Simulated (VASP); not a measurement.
# InAs (F-43m) in VASP: further runs, part 2 of 2

VASP 6.6.1. The steps go on from the part before.

## (3) Single point, r2SCAN

This run uses another cell than the first one, of 24.47 Å³/atom.

File POSCAR:

```
InAs
1.0
    0.0000000000      2.9033168982      2.9033168982
    2.9033168982      0.0000000000      2.9033168982
    2.9033168982      2.9033168982      0.0000000000
In As
1 1
Direct
    0.0000000000      0.0000000000      0.0000000000
    0.2500000000      0.2500000000      0.2500000000
```

File INCAR.step1:

```
SYSTEM = InAs
PREC = Accurate
ENCUT = 550
ISMEAR = 0
SIGMA = 0.02
LREAL = .False.
LASPH = .True.
NELM = 120
NBANDS = 16
GGA = PE
ALGO = Normal
EDIFF = 1E-5
LWAVE = .True.
LCHARG = .False.
GGA_COMPAT = .False.
```

File INCAR.step2:

```
SYSTEM = InAs
PREC = Accurate
ENCUT = 550
EDIFF = 1E-6
ISMEAR = 0
SIGMA = 0.02
LREAL = .False.
LASPH = .True.
NELM = 120
ALGO = Normal
ISIF = 2
LWAVE = .False.
LCHARG = .False.
METAGGA = R2SCAN
LMIXTAU = .True.
NBANDS = 16
ISTART = 1
GGA_COMPAT = .False.
```

File KPOINTS:

```
regular mesh
0
Gamma
  8 8 8
  0 0 0
```

Potentials or basis: VASP PAW PBE potentials, release 64 (In_d, As).

On the command line:

```sh
cat potpaw_PBE.64/In_d/POTCAR potpaw_PBE.64/As/POTCAR > POTCAR
cp INCAR.step1 INCAR
mpirun -np 1 vasp_std > vasp.out
cp INCAR.step2 INCAR
mpirun -np 1 vasp_std > vasp.out
```

OUTCAR:

```text
SYSTEM = InAs
   PREC = Accurate
   ENCUT = 550
   EDIFF = 1E-6
   ISMEAR = 0
   LREAL = .False.
   LASPH = .True.
   NELM = 120
   ISIF = 2
   METAGGA = R2SCAN
   ISTART = 1

 ion  position               nearest neighbor table
   1  0.000  0.000  0.000-   2 2.51   2 2.51   2 2.51   2 2.51
   2  0.250  0.250  0.250-   1 2.51   1 2.51   1 2.51   1 2.51

  LATTYP: Found a face centered cubic cell.
 ALAT       =     5.8066337964

  Lattice vectors:

 A1 = (   0.0000000000,   2.9033168982,   2.9033168982)
 A2 = (   2.9033168982,   0.0000000000,   2.9033168982)
 A3 = (   2.9033168982,   2.9033168982,   0.0000000000)

Analysis of symmetry for initial positions (statically):
=====================================================================
 Subroutine PRICEL returns:
 Original cell was already a primitive cell.

 Routine SETGRP: Setting up the symmetry group for a
 face centered cubic supercell.

 Subroutine GETGRP returns: Found 24 space group operations
 (whereof 24 operations were pure point group operations)
 out of a pool of 48 trial point group operations.

The static configuration has the point symmetry T_d .

Analysis of symmetry for dynamics (positions and initial velocities):
=====================================================================
 Subroutine PRICEL returns:
 Original cell was already a primitive cell.

 Routine SETGRP: Setting up the symmetry group for a
 face centered cubic supercell.

 Subroutine GETGRP returns: Found 24 space group operations
 (whereof 24 operations were pure point group operations)
 out of a pool of 48 trial point group operations.

The dynamic configuration has the point symmetry T_d .

 Subroutine INISYM returns: Found 24 space group operations
 (whereof 24 operations are pure point group operations),
 and found     1 'primitive' translations

----------------------------------------------------------------------------------------

                                     Primitive cell

  volume of cell :      48.9456

  direct lattice vectors                    reciprocal lattice vectors
     0.000000000  2.903316898  2.903316898    -0.172216819  0.172216819  0.172216819
     2.903316898  0.000000000  2.903316898     0.172216819 -0.172216819  0.172216819
     2.903316898  2.903316898  0.000000000     0.172216819  0.172216819 -0.172216819

  length of vectors
     4.105910133  4.105910133  4.105910133     0.298288280  0.298288280  0.298288280

  position of ions in fractional coordinates (direct lattice)
     0.000000000  0.000000000  0.000000000
     0.250000000  0.250000000  0.250000000

  ion indices of the primitive-cell ions
   primitive index   ion index
                 1           1
                 2           2

----------------------------------------------------------------------------------------

 KPOINTS: regular mesh

Automatic generation of k-mesh.
 Grid dimensions read from file:
 generate k-points for:    8    8    8

 Generating k-lattice:

  Cartesian coordinates                     Fractional coordinates (reciprocal lattice)
    -0.021527102  0.021527102  0.021527102     0.125000000  0.000000000  0.000000000
     0.021527102 -0.021527102  0.021527102     0.000000000  0.125000000  0.000000000
     0.021527102  0.021527102 -0.021527102     0.000000000  0.000000000  0.125000000

  Length of vectors
     0.037286035  0.037286035  0.037286035

  Shift w.r.t. Gamma in fractional coordinates (k-lattice)
     0.000000000  0.000000000  0.000000000

 Subroutine IBZKPT returns following result:
 ===========================================

 Found     29 irreducible k-points:

 Following reciprocal coordinates:
            Coordinates               Weight
  0.000000  0.000000  0.000000      1.000000
  0.125000  0.000000  0.000000      8.000000
  0.250000  0.000000  0.000000      8.000000
  0.375000  0.000000  0.000000      8.000000
  0.500000  0.000000  0.000000      4.000000
  0.125000  0.125000  0.000000      6.000000
[... 16 lines left out ...]
  0.500000  0.250000  0.125000     48.000000
 -0.375000  0.250000  0.125000     24.000000
 [... further k-points ...]
   k-points           NKPTS =     29   k-points in BZ     NKDIM =     29   number of bands    NBANDS=     16
   number of dos      NEDOS =    301   number of ions     NIONS =      2
   total plane-waves  NPLWV =  32768
   dimension x,y,z NGX =    32 NGY =   32 NGZ =   32
   dimension x,y,z NGXF=    64 NGYF=   64 NGZF=   64
   ions per type =               1   1
   NGX,Y,Z   is equivalent  to a cutoff of  12.96, 12.96, 12.96 a.u.
   NGXF,Y,Z  is equivalent  to a cutoff of  25.91, 25.91, 25.91 a.u.
 SYSTEM =  InAs
   PREC   = accura    normal or accurate (medium, high low for compatibility)
   ISTART =      1    job   : 0-new  1-cont  2-samecut
   ICHARG =      0    charge: 1-file 2-atom 10-const
   ISPIN  =      1    spin polarized calculation?
   LNONCOLLINEAR =      F non collinear calculations
   LSORBIT =      F    spin-orbit coupling
   LASPH  =      T    aspherical Exc in radial PAW
   ENCUT  =  550.0 eV  40.42 Ry    6.36 a.u.   7.85  7.85  7.85*2*pi/ulx,y,z
   NELM   =    120;   NELMIN=  2; NELMDL=  0     # of ELM steps
   EDIFF  = 0.1E-05   stopping-criterion for ELM
   LREAL  =      F    real-space projection
   EDIFFG = 0.1E-04   stopping-criterion for IOM
   NSW    =      0    number of steps for IOM
   IBRION =     -1    ionic relax: 0-MD 1-quasi-New 2-CG
   NFREE  =      0    steps in history (QN), initial steepest desc. (CG)
   ISIF   =      2    stress and relaxation
   ISYM   =      2    0-nonsym 1-usesym 2-fastsym
   POTIM  = 0.5000    time-step for ionic-motion
   TEBEG  =    0.0;   TEEND  =   0.0 temperature during run
   PSTRESS=    0.0 pullay stress
   NELECT =      18.0000    total number of electrons
   NUPDOWN=      -1.0000    fix difference up-down
   EMIN   =  10.00;   EMAX   =-10.00  energy-range for DOS
   EFERMI =   0.00;   METHOD = LEGACY
   ISMEAR =     0;   SIGMA  =   0.02  broadening in eV -4-tet -1-fermi 0-gaus
   EFERMI_NEDOS =   21; number of points for ismear=-14 and -15
   IALGO  =     38    algorithm
   IMIX   =      4    mixing-type and parameters
     AMIX     =   0.40;   BMIX     =  1.00
     AMIX_MAG =   1.60;   BMIX_MAG =  1.00
  volume/ion in A,a.u.               =      24.47       165.15
  Fermi-wavevector in a.u.,A,eV,Ry     =   1.172901  2.216461 18.717479  1.375696
  Thomas-Fermi vector in A             =   2.309322
   LORBIT       =      0    0 simple, 1 ext, 2 COOP (PROOUT), +10 PAW based schemes
   METAGGA = R2SCAN    functional components
   LHFCALC =     F    Hartree Fock is set to
   AEXX    =    0.0000 exact exchange contribution
   IVDW    =     0    specifies the selected vdW correction
   LEPSILON=     F    determine dielectric tensor
   LRPA    =     F    only Hartree local field effects (RPA)
 non-spin polarized calculation
 Gauss-broadening in eV      SIGMA  =   0.02
  energy-cutoff  :      550.00
  volume of cell :       48.95
 maximum number of plane-waves:      1459
   NGX = 15   NGY = 15   NGZ = 15

 number of electron      17.9999995 magnetization

 Free energy of the ion-electron system (eV)
  ---------------------------------------------------
  ext. energy  EPLUGINS =         0.00000000
  ---------------------------------------------------
  free energy    TOTEN  =       -37.78457608 eV

  energy without entropy =      -37.78457608  energy(sigma->0) =      -37.78457608

 E-fermi :   5.7629     XC(G=0): -10.2347

 val. band max:        5.6110472395   @ k =   0.0000   0.0000   0.0000
 cond. band min:       6.5359877952   @ k =   0.0000   0.0000   0.0000
 fundamental gap:      0.9249405557
 Fermi energy:         5.7629066832

 k-point     1 :       0.0000    0.0000    0.0000
  band No.  band energies     occupation
      1      -9.5445      2.00000
      2      -9.5445      2.00000
      3      -9.5445      2.00000
      4      -9.3309      2.00000
      5      -9.3309      2.00000
      6      -7.5854      2.00000
[... 8 lines left out ...]
     15      16.0975      0.00000
     16      16.0975      0.00000
[... 419 lines left out ...]
 k-point    24 :      -0.3750    0.2500    0.1250
  band No.  band energies     occupation
      1      -9.7866      2.00000
      2      -9.4760      2.00000
      3      -9.4558      2.00000
      4      -9.3410      2.00000
      5      -9.3197      2.00000
      6      -5.2504      2.00000
[... 8 lines left out ...]
     15      16.9570      0.00000
     16      18.0130      0.00000

 [... further k-points ...]

------------------------ aborting loop because EDIFF is reached ----------------------------------------

  FORCE on cell =-STRESS in cart. coord.  units (eV):
  Direction    XX          YY          ZZ          XY          YZ          ZX
  --------------------------------------------------------------------------------------
  -------------------------------------------------------------------------------------
  Total        3.8244995      3.8244995      3.8244995      0.0000000      0.0000000      0.0000000
  in kB      125.1906430    125.1906430    125.1906430      0.0000000      0.0000000      0.0000000
  external PRESSURE =     125.1906430 kB  Pullay stress =       0.0000000 kB

 VOLUME and BASIS-vectors are now :
 -----------------------------------------------------------------------------
  energy-cutoff  :      550.00
  volume of cell :       48.95
      direct lattice vectors                 reciprocal lattice vectors
     0.000000000  2.903316898  2.903316898    -0.172216819  0.172216819  0.172216819
     2.903316898  0.000000000  2.903316898     0.172216819 -0.172216819  0.172216819
     2.903316898  2.903316898  0.000000000     0.172216819  0.172216819 -0.172216819

 POSITION                                       TOTAL-FORCE (eV/Angst)
 -----------------------------------------------------------------------------------
      0.00000      0.00000      0.00000        -0.000000     -0.000000      0.000000
      1.45166      1.45166      1.45166         0.000000      0.000000     -0.000000
 -----------------------------------------------------------------------------------
    total drift:                                0.000000      0.000000      0.000000

  FREE ENERGIE OF THE ION-ELECTRON SYSTEM (eV)
  ---------------------------------------------------
  free  energy   TOTEN  =       -37.7845760778 eV

  energy  without entropy=      -37.7845760778  energy(sigma->0) =      -37.78457608
```

Run time: 78 s. Hardware: 1 thread of Intel Xeon 8481C, shared host; peak memory 0.19 GiB.

What came out:

| Item | Value |
| --- | --- |
| Free energy | -37.7846 eV |
| Pressure | 12.5 GPa |
| Band gap on the k mesh | 0.93 eV |

Caveat: the cell stands under pressure; the PAW data sets were made with another functional, which shifts forces and pressure a little; spin-orbit coupling is left out, which moves the levels of the heavy elements.

## (4) Single point, r2SCAN

This run uses another cell than the first one, of 22.28 Å³/atom.

File POSCAR:

```
InAs
1.0
    0.0000000000      2.8139560000      2.8139560000
    2.8139560000      0.0000000000      2.8139560000
    2.8139560000      2.8139560000      0.0000000000
In As
1 1
Direct
    0.0000000000      0.0000000000      0.0000000000
    0.2500000000      0.2500000000      0.2500000000
```

INCAR.step1 is that of step 3.

INCAR.step2 is that of step 3.

File KPOINTS:

```
regular mesh
0
Gamma
  10 10 10
  0 0 0
```

On the command line:

```sh
cat potpaw_PBE.64/In_d/POTCAR potpaw_PBE.64/As/POTCAR > POTCAR
cp INCAR.step1 INCAR
mpirun -np 1 vasp_std > vasp.out
cp INCAR.step2 INCAR
mpirun -np 1 vasp_std > vasp.out
```

It took 4.2 min on 1 thread of Intel Xeon 8481C, shared host; peak memory 0.19 GiB.

It converged, with:

- Free energy: -37.2841 eV
- Pressure: 25.1 GPa
- Band gap on the k mesh: 1.40 eV (least direct gap 1.43 eV)

Levels at points of the mesh, in eV from the valence-band top:
```
           k point  band 7  band 8  band 9  band 10  band 11  band 12
(0.00, 0.00, 0.00)    0.00    0.00    0.00     1.43     4.30     4.30
(0.50, 0.00, 0.00)   -7.25   -1.40   -1.40     1.86     5.08     5.08
(0.50, 0.50, 0.00)   -7.06   -3.27   -3.27     1.40     2.28    11.50
```

Caveat: the cell stands under pressure; the PAW data sets were made with another functional, which shifts forces and pressure a little; spin-orbit coupling is left out, which moves the levels of the heavy elements.

## (5) Overview

```csv
cell,k mesh,gap on the mesh (eV),pressure (GPa)
"a = 4.253 Å, angles 60.0°, 2 atoms",10 × 10 × 10,0.34,3.0
"a = 4.106 Å, angles 60.0°, 2 atoms",8 × 8 × 8,0.93,12.5
"a = 3.980 Å, angles 60.0°, 2 atoms",10 × 10 × 10,1.40,25.1
```

Alike in all rows: task single point; level r2SCAN; potentials or basis VASP PAW PBE potentials, release 64 (In_d, As); no spin polarisation; cutoff (eV) 550; smearing gaussian 0.02 eV.

Caveats: the cell stands under pressure; the PAW data sets were made with another functional, which shifts forces and pressure a little; spin-orbit coupling is left out, which moves the levels of the heavy elements; semilocal functionals underestimate gaps, and a narrow one can read as zero (at least some runs).

Total energies depend on the potentials used, so only differences within one code and one set of settings carry meaning.
